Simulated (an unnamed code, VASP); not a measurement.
# Tl: VASP beside the unnamed code

```
Tl
1.0
     5.31147    0.00000    0.00000
    -2.65574    4.59987    0.00000
     0.00000    0.00000    3.26968
Tl
3
Direct
  0.00000 0.00000 0.00000
  0.33333 0.66667 0.50000
  0.66667 0.33333 0.50000
```

Alike in both runs: task single point; functional r2SCAN; k mesh 8 × 8 × 10; occupations fermi-dirac, width 0.1 eV; no spin polarisation.

|  | VASP | unnamed code |
| --- | --- | --- |
| version | VASP 6.6.1 | unnamed code |
| potentials or method | VASP PAW PBE potentials, release 64 (Tl_d) | plane waves (500 eV) with PAW, scalar-relativistic |
| plane-wave cutoff (eV) | 520 | 500 |
| valence electrons in the cell | 39 | 39 |

|  | VASP | unnamed code | unnamed code less VASP |
| --- | --- | --- | --- |
| pressure (GPa) | 6.0 | 6.0 | 0.00 |
| traceless stress, the component that is largest in VASP (GPa) | -0.98 | -0.97 | +0.008 |

VASP's potentials were made for PBE, not for r2SCAN. With one functional, cell and mesh, what is left measures potentials, basis and numerics.

Neither program's run includes spin-orbit coupling.

How long it took:

|  | VASP | unnamed code |
| --- | --- | --- |
| wall time | not given | 14 s |
| run on | 1 core | 1 thread |
| processor | Intel Xeon 8481C | Intel Xeon Platinum 8259CL (Skylake/Cascade Lake) |
| launch command | `mpirun -np 1 vasp_std > vasp.out` | `dft run input.yaml --threads 1 --pin off --max-ram 3584MiB --backend cpu --events-out ev --progress --plain --runs-dir out` |

Each time is that of a single run on a shared host, so it is rough. A time includes anything else that the run computed. The unnamed code was a development build. These times show the scale of the cost.
